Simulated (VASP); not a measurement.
AlGa15N15 (a cell with a defect), 31 atoms in the cell. The cell holds a defect, 31 atoms: a = 6.437 Å, b = 6.437 Å, c = 10.487 Å, α = 90.00°, β = 90.00°, γ = 120.00°. 

```yaml
Program: VASP 6.6.1
Task: single point
Functional: PBE
Potentials_or_basis: VASP PAW PBE potentials, release 64 (Ga_d, N, Al)
Cutoff: 520 eV
k_mesh: 2 × 2 × 2, shifted
Occupations: fermi-dirac, width 0.01 eV
Spin: no spin polarisation
Dipole_correction: no
Charge: 3
Further_INCAR_settings: LREAL = Auto; ALGO = Normal; EDIFF = 1e-06; NBANDS = 158; NELECT = 270.0
```

Potentials or basis: VASP PAW PBE potentials, release 64 (Ga_d, N, Al).

Command:

```console
$ cat potpaw_PBE.64/Ga_d/POTCAR potpaw_PBE.64/N/POTCAR potpaw_PBE.64/Al/POTCAR > POTCAR
$ mpirun -np 1 vasp_std > vasp.out
```

Hardware: 1 thread of Intel Xeon 8259CL, on a shared host.

Question: Estimate the wall time of this run.

Answer: Wall time 42 min on 1 thread of Intel Xeon 8259CL, with other jobs on the host, peak memory 0.73 GiB. Counts: scf iterations 21, k points 12.
